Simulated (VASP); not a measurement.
I:

```
CELL_PARAMETERS angstrom
2.65374 0.00000 0.00000
0.00000 2.65374 0.00000
0.00000 0.00000 2.65374
ATOMIC_POSITIONS crystal
I 0.00000 0.00000 0.00000
```

Base run:

- Program: VASP 6.6.1
- Functional: LDA
- Potentials or basis: VASP PAW LDA potentials, release 64 (I)
- Cutoff: 500 eV
- k mesh: 20 × 20 × 20
- Occupations: fermi-dirac, width 0.05 eV
- Spin: no spin polarisation

Its results: band gap on the k mesh zero (an odd number of electrons rules out a gap without spin polarisation); pressure 104.7 GPa.

**Question.** The run is repeated on the same cell with these changes: k mesh from 20 × 20 × 20 to 13 × 13 × 13. What comes out?

**Answer.** Band gap on the k mesh zero (an odd number of electrons rules out a gap without spin polarisation); pressure 106.1 GPa.

Caveats: the cell stands under pressure; spin-orbit coupling is left out, which moves the levels of the heavy elements; an odd number of electrons without spin polarisation forces a metal; a magnetic or distorted state may lie lower.

Run times: of two timed runs behind this (LDA single point), the shorter took 8.4 s of wall time and the longer 25 s, on one MPI rank of Intel Xeon (Emerald Rapids) or Intel Xeon 8481C. Launch command: `mpirun -np 1 vasp_std > vasp.out`. The hosts were shared, so the times are rough.
